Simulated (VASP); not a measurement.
# MgPH6NO5 (Pmn2_1) in VASP: single point with PBE

Aim: the single point of MgPH6NO5 with PBE.

All numbers are computed with VASP 6.6.1; they aren't measurements. Logs are shortened: lines on timing, memory, paths and dates and some standing lists are left out, and cuts for length are marked.

### Step 1. The cell of the first run

Symmetry: Pmn2_1, No. 31, orthorhombic system. Conventional cell: a = 5.663 Å, b = 8.973 Å, c = 4.815 Å, α = 90.00°, β = 90.00°, γ = 90.00°. Within 2.9 Å of Mg (site symmetry m) lie 6 O at 2.03 to 2.23 Å and 4 H at 2.66 to 2.80 Å and 1 P at 2.82 Å. Within 1.4 Å of H (site symmetry m) lie 1 N at 1.06 Å. H (site symmetry m) has 1 N at 1.06 Å within 1.4 Å. H (site symmetry 1) has 1 N at 1.04 Å within 1.4 Å. Within 1.3 Å of H (site symmetry 1) lie 1 O at 0.98 Å. P (site symmetry m) has 4 O at 1.53 to 1.57 Å within 2.0 Å. N (site symmetry m) has 4 H at 1.04 to 1.06 Å within 1.4 Å. O (site symmetry m) has 1 P at 1.53 Å and 1 Mg at 2.03 Å within 2.1 Å.

### Step 2. Single point, PBE

Contents of INCAR:

```
SYSTEM = MgPH6NO5
ALGO = Normal
EDIFF = 1E-6
ENCUT = 520
GGA = PE
ISIF = 2
ISMEAR = 0
LASPH = .TRUE.
LCHARG = .TRUE.
LELF = .TRUE.
LREAL = Auto
LVHAR = .TRUE.
LWAVE = .FALSE.
NBANDS = 68
NELM = 60
PREC = Accurate
SIGMA = 0.02
```

Contents of KPOINTS:

```
k-points
0
G
  4 4 6
  0 0 0
```

Contents of POSCAR:

```
MgPH6NO5
1.0
    5.6630260553      0.0000000000      0.0000000000
    0.0000000000      8.9728747412      0.0000000000
    0.0000000000      0.0000000000      4.8147931991
Mg H P N O
2 12 2 2 10
Direct
    0.0000000000      0.9788897562      0.0222475165
    0.5000000000      0.0211102438      0.5222475165
    0.0000000000      0.4532606022      0.3221704741
    0.5000000000      0.5467393978      0.8221704741
    0.0000000000      0.4489350871      0.9622449924
    0.5000000000      0.5510649129      0.4622449924
    0.1505719402      0.5841085523      0.1356052765
    0.3494280598      0.4158914477      0.6356052765
    0.8494280598      0.5841085523      0.1356052765
    0.6505719402      0.4158914477      0.6356052765
    0.1376775570      0.8117109484      0.5951764594
    0.3623224430      0.1882890516      0.0951764594
    0.8623224430      0.8117109484      0.5951764594
    0.6376775570      0.1882890516      0.0951764594
    0.0000000000      0.1898949966      0.5880484315
    0.5000000000      0.8101050034      0.0880484315
    0.0000000000      0.5183986230      0.1393972934
    0.5000000000      0.4816013770      0.6393972934
    0.0000000000      0.1604689663      0.2745592256
    0.5000000000      0.8395310337      0.7745592256
    0.0000000000      0.3616645700      0.6402900678
    0.5000000000      0.6383354300      0.1402900678
    0.2187861067      0.1151108088      0.7333065174
    0.2812138933      0.8848891912      0.2333065174
    0.7812138933      0.1151108088      0.7333065174
    0.7187861067      0.8848891912      0.2333065174
    0.0000000000      0.8005853001      0.7183654926
    0.5000000000      0.1994146999      0.2183654926
```

Potentials or basis: VASP PAW PBE potentials, release 64 (Mg, H, P, N, O).

Launch:

```sh
$ cat potpaw_PBE.64/Mg/POTCAR potpaw_PBE.64/H/POTCAR potpaw_PBE.64/P/POTCAR potpaw_PBE.64/N/POTCAR potpaw_PBE.64/O/POTCAR > POTCAR
$ mpirun -np 1 vasp_std > vasp.out
```

OUTCAR:

```text
SYSTEM = MgPH6NO5
   EDIFF = 1E-6
   ENCUT = 520
   GGA = PE
   ISIF = 2
   ISMEAR = 0
   LASPH = .TRUE.
   LREAL = Auto
   NELM = 60
   PREC = Accurate

 ion  position               nearest neighbor table
   1  0.000  0.979  0.022-  19 2.03  24 2.07  26 2.07  27 2.17  23 2.23  25 2.23  15 2.82  16 3.23
                            16 3.23
   2  0.500  0.021  0.522-  20 2.03  23 2.07  25 2.07  28 2.17  26 2.23  24 2.23  16 2.82  15 3.23
                            15 3.23
   3  0.000  0.453  0.322-  17 1.06
   4  0.500  0.547  0.822-  18 1.06
   5  0.000  0.449  0.962-  17 1.06
   6  0.500  0.551  0.462-  18 1.06
   7  0.151  0.584  0.136-  17 1.04
   8  0.349  0.416  0.636-  18 1.04
   9  0.849  0.584  0.136-  17 1.04
  10  0.651  0.416  0.636-  18 1.04
  11  0.138  0.812  0.595-  27 0.98
  12  0.362  0.188  0.095-  28 0.98
  13  0.862  0.812  0.595-  27 0.98
  14  0.638  0.188  0.095-  28 0.98
  15  0.000  0.190  0.588-  19 1.53  21 1.56  23 1.57  25 1.57   1 2.82   2 3.23   2 3.23
  16  0.500  0.810  0.088-  20 1.53  22 1.56  24 1.57  26 1.57   2 2.82   1 3.23   1 3.23
  17  0.000  0.518  0.139-   7 1.04   9 1.04   5 1.06   3 1.06
  18  0.500  0.482  0.639-   8 1.04  10 1.04   6 1.06   4 1.06
  19  0.000  0.160  0.275-  15 1.53   1 2.03
  20  0.500  0.840  0.775-  16 1.53   2 2.03
  21  0.000  0.362  0.640-  15 1.56
  22  0.500  0.638  0.140-  16 1.56
  23  0.219  0.115  0.733-  15 1.57   2 2.07   1 2.23
  24  0.281  0.885  0.233-  16 1.57   1 2.07   2 2.23
  25  0.781  0.115  0.733-  15 1.57   2 2.07   1 2.23
  26  0.719  0.885  0.233-  16 1.57   1 2.07   2 2.23
  27  0.000  0.801  0.718-  11 0.98  13 0.98   1 2.17
  28  0.500  0.199  0.218-  12 0.98  14 0.98   2 2.17

  LATTYP: Found a simple orthorhombic cell.
 ALAT       =     4.8147931991
 B/A-ratio  =     1.1761722303
 C/A-ratio  =     1.8636054281

  Lattice vectors:

 A1 = (   0.0000000000,   0.0000000000,   4.8147931991)
 A2 = (   5.6630260553,   0.0000000000,   0.0000000000)
 A3 = (   0.0000000000,   8.9728747412,   0.0000000000)

Analysis of symmetry for initial positions (statically):
=====================================================================
 Subroutine PRICEL returns:
 Original cell was already a primitive cell.

 Routine SETGRP: Setting up the symmetry group for a
 simple orthorhombic supercell.

 Subroutine GETGRP returns: Found  4 space group operations
 (whereof  2 operations were pure point group operations)
 out of a pool of  8 trial point group operations.

The static configuration has the point symmetry C_1h.
 The point group associated with its full space group is C_2v.

Analysis of symmetry for dynamics (positions and initial velocities):
=====================================================================
 Subroutine PRICEL returns:
 Original cell was already a primitive cell.

 Routine SETGRP: Setting up the symmetry group for a
 simple orthorhombic supercell.

 Subroutine GETGRP returns: Found  4 space group operations
 (whereof  2 operations were pure point group operations)
 out of a pool of  8 trial point group operations.

The dynamic configuration has the point symmetry C_1h.
 The point group associated with its full space group is C_2v.

 Subroutine INISYM returns: Found  4 space group operations
 (whereof  2 operations are pure point group operations),
 and found     1 'primitive' translations

----------------------------------------------------------------------------------------

                                     Primitive cell

  volume of cell :     244.6571

  direct lattice vectors                    reciprocal lattice vectors
     5.663026055  0.000000000  0.000000000     0.176584037  0.000000000  0.000000000
     0.000000000  8.972874741  0.000000000     0.000000000  0.111447003  0.000000000
     0.000000000  0.000000000  4.814793199     0.000000000  0.000000000  0.207693240

  length of vectors
     5.663026055  8.972874741  4.814793199     0.176584037  0.111447003  0.207693240

  position of ions in fractional coordinates (direct lattice)
     0.000000000  0.978889756  0.022247517
     0.500000000  0.021110244  0.522247517
     0.000000000  0.453260602  0.322170474
     0.500000000  0.546739398  0.822170474
     0.000000000  0.448935087  0.962244992
     0.500000000  0.551064913  0.462244992
[... 20 lines left out ...]
     0.000000000  0.800585300  0.718365493
     0.500000000  0.199414700  0.218365493

  ion indices of the primitive-cell ions
   primitive index   ion index
                 1           1
                 2           2
                 3           3
                 4           4
                 5           5
                 6           6
[... 20 lines left out ...]
                27          27
                28          28

----------------------------------------------------------------------------------------

 KPOINTS: k-points

Automatic generation of k-mesh.
 Grid dimensions read from file:
 generate k-points for:    4    4    6

 Generating k-lattice:

  Cartesian coordinates                     Fractional coordinates (reciprocal lattice)
     0.044146009  0.000000000  0.000000000     0.250000000  0.000000000  0.000000000
     0.000000000  0.027861751  0.000000000     0.000000000  0.250000000  0.000000000
     0.000000000  0.000000000  0.034615540     0.000000000  0.000000000  0.166666667

  Length of vectors
     0.044146009  0.027861751  0.034615540

  Shift w.r.t. Gamma in fractional coordinates (k-lattice)
     0.000000000  0.000000000  0.000000000

 Subroutine IBZKPT returns following result:
 ===========================================

 Found     36 irreducible k-points:

 Following reciprocal coordinates:
            Coordinates               Weight
  0.000000  0.000000  0.000000      1.000000
  0.250000  0.000000  0.000000      2.000000
  0.500000  0.000000  0.000000      1.000000
  0.000000  0.250000  0.000000      2.000000
  0.250000  0.250000  0.000000      4.000000
  0.500000  0.250000  0.000000      2.000000
[... 16 lines left out ...]
  0.250000  0.250000  0.333333      8.000000
  0.500000  0.250000  0.333333      4.000000
 [... further k-points ...]
   k-points           NKPTS =     36   k-points in BZ     NKDIM =     36   number of bands    NBANDS=     68
   number of dos      NEDOS =    301   number of ions     NIONS =     28
   total plane-waves  NPLWV = 105840
   dimension x,y,z NGX =    42 NGY =   70 NGZ =   36
   dimension x,y,z NGXF=    84 NGYF=  140 NGZF=   72
   ions per type =               2  12   2   2  10
   NGX,Y,Z   is equivalent  to a cutoff of  12.33, 12.97, 12.43 a.u.
   NGXF,Y,Z  is equivalent  to a cutoff of  24.66, 25.94, 24.86 a.u.
 SYSTEM =  MgPH6NO5
   PREC   = accura    normal or accurate (medium, high low for compatibility)
   ISTART =      0    job   : 0-new  1-cont  2-samecut
   ICHARG =      2    charge: 1-file 2-atom 10-const
   ISPIN  =      1    spin polarized calculation?
   LNONCOLLINEAR =      F non collinear calculations
   LSORBIT =      F    spin-orbit coupling
   LASPH  =      T    aspherical Exc in radial PAW
   ENCUT  =  520.0 eV  38.22 Ry    6.18 a.u.  10.53 16.68  8.95*2*pi/ulx,y,z
   NELM   =     60;   NELMIN=  2; NELMDL= -5     # of ELM steps
   EDIFF  = 0.1E-05   stopping-criterion for ELM
   LREAL  =      T    real-space projection
   EDIFFG = 0.1E-04   stopping-criterion for IOM
   NSW    =      0    number of steps for IOM
   IBRION =     -1    ionic relax: 0-MD 1-quasi-New 2-CG
   NFREE  =      0    steps in history (QN), initial steepest desc. (CG)
   ISIF   =      2    stress and relaxation
   ISYM   =      2    0-nonsym 1-usesym 2-fastsym
   POTIM  = 0.5000    time-step for ionic-motion
   TEBEG  =    0.0;   TEEND  =   0.0 temperature during run
   PSTRESS=    0.0 pullay stress
   NELECT =      96.0000    total number of electrons
   NUPDOWN=      -1.0000    fix difference up-down
   EMIN   =  10.00;   EMAX   =-10.00  energy-range for DOS
   EFERMI =   0.00;   METHOD = LEGACY
   ISMEAR =     0;   SIGMA  =   0.02  broadening in eV -4-tet -1-fermi 0-gaus
   EFERMI_NEDOS =   21; number of points for ismear=-14 and -15
   IALGO  =     38    algorithm
   IMIX   =      4    mixing-type and parameters
     AMIX     =   0.40;   BMIX     =  1.00
     AMIX_MAG =   1.60;   BMIX_MAG =  1.00
  volume/ion in A,a.u.               =       8.74        58.97
  Fermi-wavevector in a.u.,A,eV,Ry     =   1.198522  2.264878 19.544153  1.436455
  Thomas-Fermi vector in A             =   2.334409
   LORBIT       =      0    0 simple, 1 ext, 2 COOP (PROOUT), +10 PAW based schemes
   GGA     = PE    functional components
   LHFCALC =     F    Hartree Fock is set to
   AEXX    =    0.0000 exact exchange contribution
   IVDW    =     0    specifies the selected vdW correction
   LEPSILON=     F    determine dielectric tensor
   LRPA    =     F    only Hartree local field effects (RPA)
 non-spin polarized calculation
 Gauss-broadening in eV      SIGMA  =   0.02
  energy-cutoff  :      520.00
  volume of cell :      244.66
 maximum number of plane-waves:      6634
   NGX = 21   NGY = 33   NGZ = 17

 number of electron      95.9999981 magnetization

 Free energy of the ion-electron system (eV)
  ---------------------------------------------------
  ext. energy  EPLUGINS =         0.00000000
  ---------------------------------------------------
  free energy    TOTEN  =      -162.07853791 eV

  energy without entropy =     -162.07853791  energy(sigma->0) =     -162.07853791

 E-fermi :   0.5096     XC(G=0):  -9.0200

 val. band max:        0.3263645461   @ k =   0.0000   0.5000   0.5000
 cond. band min:       5.1714988853   @ k =   0.0000   0.0000   0.0000
 fundamental gap:      4.8451343392
 Fermi energy:         0.5095977116

 k-point     1 :       0.0000    0.0000    0.0000
  band No.  band energies     occupation
      1     -19.6120      2.00000
      2     -19.4025      2.00000
      3     -18.8664      2.00000
      4     -18.8065      2.00000
      5     -17.5602      2.00000
      6     -17.1158      2.00000
[... 1501 lines left out ...]
     59      10.2362      0.00000
     60      10.3388      0.00000

 [... further k-points ...]

 [bands above 60 left out]

------------------------ aborting loop because EDIFF is reached ----------------------------------------

  FORCE on cell =-STRESS in cart. coord.  units (eV):
  Direction    XX          YY          ZZ          XY          YZ          ZX
  --------------------------------------------------------------------------------------
  -------------------------------------------------------------------------------------
  Total       -0.4273610     -0.7856317     -0.7723906      0.0000000      0.0000000      0.0000000
  in kB       -2.7986441     -5.1448386     -5.0581271      0.0000000      0.0000000      0.0000000
  external PRESSURE =      -4.3338699 kB  Pullay stress =       0.0000000 kB

 VOLUME and BASIS-vectors are now :
 -----------------------------------------------------------------------------
  energy-cutoff  :      520.00
  volume of cell :      244.66
      direct lattice vectors                 reciprocal lattice vectors
     5.663026055  0.000000000  0.000000000     0.176584037  0.000000000  0.000000000
     0.000000000  8.972874741  0.000000000     0.000000000  0.111447003  0.000000000
     0.000000000  0.000000000  4.814793199     0.000000000  0.000000000  0.207693240

 POSITION                                       TOTAL-FORCE (eV/Angst)
 -----------------------------------------------------------------------------------
      0.00000      8.78346      0.10712         0.000000     -0.003333      0.001992
      2.83151      0.18942      2.51451         0.000000      0.003333      0.001992
      0.00000      4.06705      1.55118         0.000000      0.005351     -0.005465
      2.83151      4.90582      3.95858         0.000000     -0.005351     -0.005465
      0.00000      4.02824      4.63301         0.000000      0.004113     -0.000100
      2.83151      4.94464      2.22561         0.000000     -0.004113     -0.000100
[... 20 lines left out ...]
      0.00000      7.18355      3.45878         0.000000      0.028879      0.079006
      2.83151      1.78932      1.05138         0.000000     -0.028879      0.079006
 -----------------------------------------------------------------------------------
    total drift:                                0.000000      0.000000      0.017438

  FREE ENERGIE OF THE ION-ELECTRON SYSTEM (eV)
  ---------------------------------------------------
  free  energy   TOTEN  =      -162.0785379061 eV

  energy  without entropy=     -162.0785379061  energy(sigma->0) =     -162.07853791
```

It took 19 min on 1 thread of Intel Xeon 8481C, shared host; peak memory 0.56 GiB.

What came out:

| Item | Value |
| --- | --- |
| Free energy | -162.0785 eV |
| Pressure | -0.4 GPa |
| Largest force | 0.100 eV/Å |
| Band gap on the k mesh | 4.85 eV (least direct gap 4.90 eV) |

Forces on the atoms (eV/Å):
```
Mg   0.000 -0.003  0.002
Mg   0.000  0.003  0.002
H    0.000  0.005 -0.005
H    0.000 -0.005 -0.005
H    0.000  0.004  0.000
H    0.000 -0.004  0.000
H   -0.010 -0.008 -0.001
H    0.010  0.008 -0.001
H    0.010 -0.008 -0.001
H   -0.010  0.008 -0.001
H    0.095  0.000 -0.032
H   -0.095  0.000 -0.032
H   -0.095  0.000 -0.032
H    0.095  0.000 -0.032
P    0.000  0.010 -0.014
P    0.000 -0.010 -0.014
N    0.000  0.010  0.002
N    0.000 -0.010  0.002
O    0.000 -0.019  0.041
O    0.000  0.019  0.041
O    0.000 -0.051 -0.003
O    0.000  0.051 -0.003
O   -0.016 -0.007 -0.018
O    0.016  0.007 -0.018
O    0.016 -0.007 -0.018
O   -0.016  0.007 -0.018
O    0.000  0.029  0.079
O    0.000 -0.029  0.079
```

Levels at points of the mesh, in eV from the valence-band top:
| k point | band 44 | band 45 | band 46 | band 47 | band 48 | band 49 | band 50 | band 51 | band 52 | band 53 |
| --- | --- | --- | --- | --- | --- | --- | --- | --- | --- | --- |
| (0.00, 0.00, 0.00) | -0.59 | -0.33 | -0.21 | -0.09 | -0.06 | 4.85 | 6.98 | 7.55 | 8.14 | 8.82 |
| (0.50, 0.00, 0.00) | -0.84 | -0.53 | -0.53 | -0.13 | -0.13 | 6.65 | 6.65 | 7.88 | 7.88 | 8.68 |
| (0.00, 0.50, 0.00) | -0.59 | -0.36 | -0.17 | -0.12 | -0.04 | 5.56 | 5.80 | 8.02 | 8.34 | 8.90 |
| (0.50, 0.50, 0.00) | -0.85 | -0.53 | -0.53 | -0.11 | -0.11 | 6.97 | 6.97 | 7.29 | 7.29 | 9.01 |
| (0.00, 0.00, 0.50) | -0.31 | -0.30 | -0.30 | 0.00 | 0.00 | 6.85 | 6.85 | 8.11 | 8.11 | 8.40 |
| (0.50, 0.00, 0.50) | -0.55 | -0.22 | -0.22 | -0.06 | -0.06 | 7.49 | 7.49 | 7.96 | 7.96 | 8.17 |
| (0.00, 0.50, 0.50) | -0.30 | -0.29 | -0.29 | 0.00 | 0.00 | 7.14 | 7.14 | 7.59 | 7.59 | 8.64 |
| (0.50, 0.50, 0.50) | -0.52 | -0.24 | -0.24 | -0.06 | -0.06 | 7.33 | 7.33 | 8.08 | 8.08 | 8.32 |

A k mesh can miss the band edges.
